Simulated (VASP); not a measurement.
# Si15Ge (a cell with a defect): single point with PBE

Si15Ge (a cell with a defect):

```
Ge Si
1.0
     0.00000    5.48536    5.48536
     5.48536    0.00000    5.48536
     5.48536    5.48536    0.00000
Ge Si
1 15
Cartesian
  0.0000 0.0000 0.0000
  2.7427 2.7427 0.0002
  2.7427 0.0002 2.7427
  5.4852 2.7427 2.7427
  1.3882 1.3882 1.3882
  4.0972 4.0972 1.3882
  4.0972 1.3882 4.0972
  6.8559 4.1148 4.1148
  0.0002 2.7427 2.7427
  2.7427 5.4852 2.7427
  2.7427 2.7427 5.4852
  5.4854 5.4854 5.4854
  1.3882 4.0972 4.0972
  4.1148 6.8559 4.1148
  4.1148 4.1148 6.8559
  6.8559 6.8559 6.8559
```

```yaml
Program: VASP 6.6.1
Task: single point
Functional: PBE
Potentials_or_basis: VASP PAW PBE potentials, release 64 (Ge_d, Si)
Cutoff: 410 eV
k_mesh: 6 × 6 × 6
Occupations: gaussian, width 0.03 eV
Spin: no spin polarisation
Dipole_correction: no
Further_INCAR_settings: ALGO = Normal; EDIFF = 1e-06; NBANDS = 51
```

```
Pressure               : -0.1 GPa
Band gap on the k mesh : 0.55 eV
```

Levels at points of the mesh, in eV from the valence-band top:
```csv
k point,band 34,band 35,band 36,band 37,band 38,band 39,band 40,band 41
"(0.00, 0.00, 0.00)",-1.13,0.00,0.00,0.00,0.55,0.77,0.77,0.77
"(0.50, 0.00, 0.00)",-0.80,-0.80,-0.71,-0.71,1.44,1.48,1.49,1.49
"(0.50, 0.50, 0.00)",-1.39,-1.32,-1.27,-1.27,1.09,1.18,2.36,2.36
```

Wall time 6.1 min on 1 thread of Intel(R) Xeon(R) Processor (Emerald Rapids), on a shared host, peak memory 0.47 GiB.
